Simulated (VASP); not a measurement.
The system is CsBr.

```
CELL_PARAMETERS angstrom
4.38931 0.00000 0.00000
0.00000 4.38931 0.00000
0.00000 0.00000 4.38931
ATOMIC_POSITIONS crystal
Cs 0.00000 0.00000 0.00000
Br 0.50000 0.50000 0.50000
```

Base run:

- Program: VASP 6.6.1
- Functional: LDA
- Potentials or basis: VASP PAW LDA potentials, release 64 (Cs_sv, Br)
- Cutoff: 500 eV
- k mesh: 6 × 6 × 6
- Occupations: gaussian, width 0.02 eV
- Spin: no spin polarisation

Its results: band gap on the k mesh 3.87 eV, indirect (least direct gap 3.89 eV); pressure -2.3 GPa.

Question: The run is repeated on the same cell with these changes: functional from LDA to r2SCAN; potentials or basis from VASP PAW LDA potentials, release 64 (Cs_sv, Br) to VASP PAW PBE potentials, release 64 (Cs_sv, Br); cutoff from 500 eV to 550 eV. What comes out?

Answer: Band gap on the k mesh 4.98 eV, indirect (least direct gap 5.00 eV); pressure -0.6 GPa.

Caveats: spin-orbit coupling is left out, which moves the levels of the heavy elements; the PAW data sets were made with another functional, which shifts forces and pressure a little (some runs).

A k mesh can miss the band edges.

Wall-clock times with 2 atoms in the input: LDA single point, 10 s; r2SCAN single point, 79 s. They ran on one MPI rank of Intel Xeon Platinum 8259CL (Skylake/Cascade Lake). Launch command: `mpirun -np 1 vasp_std > vasp.out`. Each time covers all that its run computed. The hosts were shared with other jobs.
